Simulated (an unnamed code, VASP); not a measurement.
## NaF in VASP and in the unnamed code

```
CELL_PARAMETERS angstrom
0.00000 2.35053 2.35053
2.35053 0.00000 2.35053
2.35053 2.35053 0.00000
ATOMIC_POSITIONS crystal
Na 0.00000 0.00000 0.00000
F 0.50000 0.50000 0.50000
```

Alike in both runs: task single point; functional HSE06; k mesh 6 × 6 × 6; occupations fermi-dirac, width 0.05 eV; no spin polarisation.

|  | VASP | unnamed code |
| --- | --- | --- |
| version | VASP 6.6.1 | unnamed code |
| potentials or method | VASP PAW PBE potentials, release 64 (Na_pv, F) | unnamed-code PAW |
| plane-wave cutoff (eV) | 520 | 420 |
| valence electrons in the cell | 14 | 16 |

```csv
,VASP,unnamed code,unnamed code less VASP
gap on the k mesh at the Fermi level (eV),8.20,8.23,+0.029
least direct gap on the mesh (eV),8.20,8.23,+0.029
pressure (GPa),-1.8,-1.8,-0.05
```

VASP's potentials hold 14 valence electrons a cell and the unnamed code's 16, so a difference there can come from the potentials and not from the codes.

Time and hardware:

|  | VASP | unnamed code |
| --- | --- | --- |
| wall time | not given | 6.2 s |
| run on | 1 core | 2 threads |
| processor | AMD EPYC 7R13 (Zen 3) | AMD EPYC 7R13 (Zen 3) |
| GPUs | none | 1 NVIDIA H100 GPU |
| launch command | `mpirun -np 1 vasp_std > vasp.out` | not recorded |

Each time is that of a single run on a host shared with other jobs, which can slow it. A run may also have computed things that aren't shown. The unnamed code was a development build. These times show the scale of the cost.
